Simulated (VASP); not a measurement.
Wanted: the native input for a VASP 6.6.1 run.

| Property | Result |
| --- | --- |
| Task | single point |
| Functional | PBE |
| Potentials or basis | VASP PAW PBE potentials, release 64 (Ba_sv, Er_3, O), 4f in core |
| Cutoff | 600 eV |
| k mesh | 4 × 4 × 4 |
| Occupations | gaussian, width 0.1 eV |
| Spin | no spin polarisation |
| Dipole correction | no |
| Mended | yes |
| Further INCAR settings | ALGO = Normal; EDIFF = 1e-06; NBANDS = 30 |

The structure of BaErO4 lies in POSCAR:

```
BaErO4
1.0
    0.0000000000      3.5395458600      3.5395458600
    3.5395458600      0.0000000000      3.5395458600
    3.5395458600      3.5395458600      0.0000000000
Ba Er O
1 1 4
Direct
    0.2500000000      0.2500000000      0.2500000000
    0.0000000000      0.0000000000      0.0000000000
    0.6252265100      0.6252265100      0.1243204700
    0.6252265100      0.1243204700      0.6252265100
    0.6252265100      0.6252265100      0.6252265100
    0.1243204700      0.6252265100      0.6252265100
```

The cell was built from a structure type or drawn by symmetry, and may not be a known phase.

One way to write it, as run:

INCAR

```
SYSTEM = BaErO4
PREC = Accurate
ENCUT = 600
EDIFF = 1E-6
ISMEAR = 0
SIGMA = 0.1
LREAL = .False.
LASPH = .True.
NELM = 200
ALGO = Normal
ISIF = 2
LWAVE = .False.
LCHARG = .True.
GGA = PE
LELF = .True.
LVHAR = .True.
NBANDS = 30
GGA_COMPAT = .False.
LMAXMIX = 6
```

KPOINTS

```
regular mesh
0
Gamma
  4 4 4
  0 0 0
```

Potentials or basis: VASP PAW PBE potentials, release 64 (Ba_sv, Er_3, O), 4f in core.

Command:

```bash
$ cat potpaw_PBE.64/Ba_sv/POTCAR potpaw_PBE.64/Er_3/POTCAR potpaw_PBE.64/O/POTCAR > POTCAR
$ mpirun -np 1 vasp_std > vasp.out
```

Results of the run:

```
Pressure               : -11.3 GPa
Largest force          : 0.237 eV/Å
Band gap on the k mesh : zero (an odd number of electrons rules out a gap without spin polarisation)
```

Caveat: the k points lie up to 0.38 Å⁻¹ apart, too coarse for converged energies and pressures of a metal; spin-orbit coupling is left out, which moves the levels of the heavy elements; the 4f electrons are frozen in the core, so they carry no moment and show no levels; an odd number of electrons without spin polarisation forces a metal; a magnetic or distorted state may lie lower; the run has no spin polarisation.

Wall time 16 s on 1 thread of Intel(R) Xeon(R) 6975P-C (Granite Rapids), on a shared host, peak memory 0.24 GiB.
